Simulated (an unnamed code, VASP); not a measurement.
## Two plane-wave programs on AlGa3N4

```
Al Ga N
1.0
     4.37588   -0.19439   -0.19439
    -0.19439    4.37588   -0.19439
    -0.19439   -0.19439    4.37588
Al Ga N
1 3 4
Cartesian
  0.0000 0.0000 0.0000
  2.0907 2.0907 -0.1944
  2.0907 -0.1944 2.0907
  -0.1944 2.0907 2.0907
  3.1086 3.1086 0.7795
  3.1086 0.7795 3.1086
  0.7795 3.1086 3.1086
  0.9776 0.9776 0.9776
```

Alike in both runs: task single point; functional LDA; k mesh 6 × 6 × 6; occupations gaussian, width 0.05 eV; no spin polarisation.

|  | VASP | unnamed code |
| --- | --- | --- |
| version | VASP 6.6.1 | unnamed code |
| potentials or method | VASP PAW LDA potentials, release 64 (Al, Ga_d, N) | scalar-relativistic, plane waves, PAW |
| plane-wave cutoff (eV) | 520 | 520 |
| valence electrons in the cell | 62 | 62 |

|  | VASP | unnamed code | unnamed code less VASP |
| --- | --- | --- | --- |
| gap on the k mesh at the Fermi level (eV) | 2.22 | 2.22 | +0.001 |
| least direct gap on the mesh (eV) | 2.22 | 2.22 | +0.001 |
| pressure (GPa) | 16.8 | 15.6 | -1.19 |
| traceless stress, the component that is largest in VASP (GPa) | 25.28 | 24.96 | -0.319 |
| rms of the force components (eV/Å) | 1.772 | 1.732 | -0.0403 |

The unnamed code warns that its potentials were made for another functional, while VASP's fit it. LDA's correlation is that of Perdew and Zunger in VASP and of Perdew and Wang (1992) in the unnamed code. Atom by atom the forces differ by 0.042 eV/Å (rms over components).

How long it took:

- unnamed code: 7.2 s of wall time on 2 threads of an Arm Neoverse V2, started by `dft run input.yaml --threads 2 --pin off --max-ram 4096MiB --backend cpu --events-out ev --progress --plain --runs-dir out`.

Each time is that of a single run on a host shared with other jobs, which can slow it. A time includes anything else that the run computed. The unnamed code was a development build. These times show the scale of the cost.
